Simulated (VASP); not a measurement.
Here is a VASP 6.6.1 calculation.

File INCAR:

```
SYSTEM = TaAl2F
PREC = Accurate ; ENCUT = 600
EDIFF = 1E-6 ; ISMEAR = 0
SIGMA = 0.2 ; LREAL = .False.
LASPH = .True. ; NELM = 120
ALGO = Normal ; ISIF = 2
LWAVE = .False. ; LCHARG = .True.
GGA = PE ; LELF = .True.
LVHAR = .True. ; NBANDS = 20
GGA_COMPAT = .False.
```

The input KPOINTS:

```
regular mesh
0
Gamma
  6 6 4
  0 0 0
```

POSCAR

```
TaAl2F
1.0
    4.5481626223      0.0000000000      0.0000000000
   -2.2740813112      3.9388243715      0.0000000000
    0.0000000000      0.0000000000      4.0231509328
Ta Al F
1 2 1
Direct
    0.0000000000      0.0000000000      0.5000000000
    0.3333333333      0.6666666667      0.0000000000
    0.6666666667      0.3333333333      0.0000000000
    0.0000000000      0.0000000000      0.0000000000
```

Potentials or basis: VASP PAW PBE potentials, release 64 (Ta_pv, Al, F).

Run with:

```sh
$ cat potpaw_PBE.64/Ta_pv/POTCAR potpaw_PBE.64/Al/POTCAR potpaw_PBE.64/F/POTCAR > POTCAR
$ mpirun -np 1 vasp_std > vasp.out
```

Task: Estimate the pressure.

Result: -0.2 GPa.

Task: Estimate the band gap on the k mesh.

Result: Zero (bands 12 and 13 overlap by 1.39 eV).

Stress tensor (GPa, compression positive):
```
-0.31  0.00  0.00
 0.00 -0.31  0.00
 0.00  0.00 -0.12
```

Caveat: the k points lie up to 0.39 Å⁻¹ apart, too coarse for converged energies and pressures of a metal; spin-orbit coupling is left out, which moves the levels of the heavy elements.

Timing: the PBE single point behind this (4 atoms in its input) took 20 s of wall time on one MPI rank of Intel Xeon 8481C. The host was shared with other jobs.
